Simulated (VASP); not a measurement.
Set up this calculation in VASP 6.6.1, as the native input.

- Task: single point
- Functional: PBE
- Potentials or basis: VASP PAW PBE potentials, release 64 (W_sv)
- Cutoff: 520 eV
- k mesh: 7 × 5 × 5
- Occupations: fermi-dirac, width 0.05 eV
- Spin: no spin polarisation
- Dipole correction: no
- Further INCAR settings: ALGO = Fast; EDIFF = 1e-06; NBANDS = 36

The structure of W lies in POSCAR:

```
W
1.0
    2.6413019877      0.0000000000      0.0000000000
    0.0000000000      5.2355369406      0.0000000000
    0.0000000000      0.0000000000      4.7974043395
W
4
Direct
    0.8066611996      0.9031347661      0.7500000000
    0.1933388004      0.4031347661      0.7500000000
    0.1933388004      0.0968652339      0.2500000000
    0.8066611996      0.5968652339      0.2500000000
```

The input as run:

INCAR

```
PREC = Accurate
ENCUT = 520
EDIFF = 1E-6
ISMEAR = -1
SIGMA = 0.05
LREAL = F
LASPH = T
NELM = 60
ALGO = Fast
ISIF = 2
LWAVE = F
LCHARG = F
GGA = PE
NBANDS = 36
```

KPOINTS

```
Automatic mesh
0
Gamma
  7 5 5
```

Potentials or basis: VASP PAW PBE potentials, release 64 (W_sv).

The run is started by

```bash
$ cat potpaw_PBE.64/W_sv/POTCAR > POTCAR
$ mpirun -np 1 vasp_std > vasp.out
```

It gave:

```json
{"Pressure": "0.5 GPa", "Largest force": "0.006 eV/Å", "Band gap on the k mesh": "zero (bands 28 and 29 overlap by 0.83 eV)"}
```

Caveat: spin-orbit coupling is left out, which moves the levels of the heavy elements.

It took 61 s on 1 thread of Intel(R) Xeon(R) Platinum 8488C (Sapphire Rapids), on a shared host, peak memory 0.2 GiB.
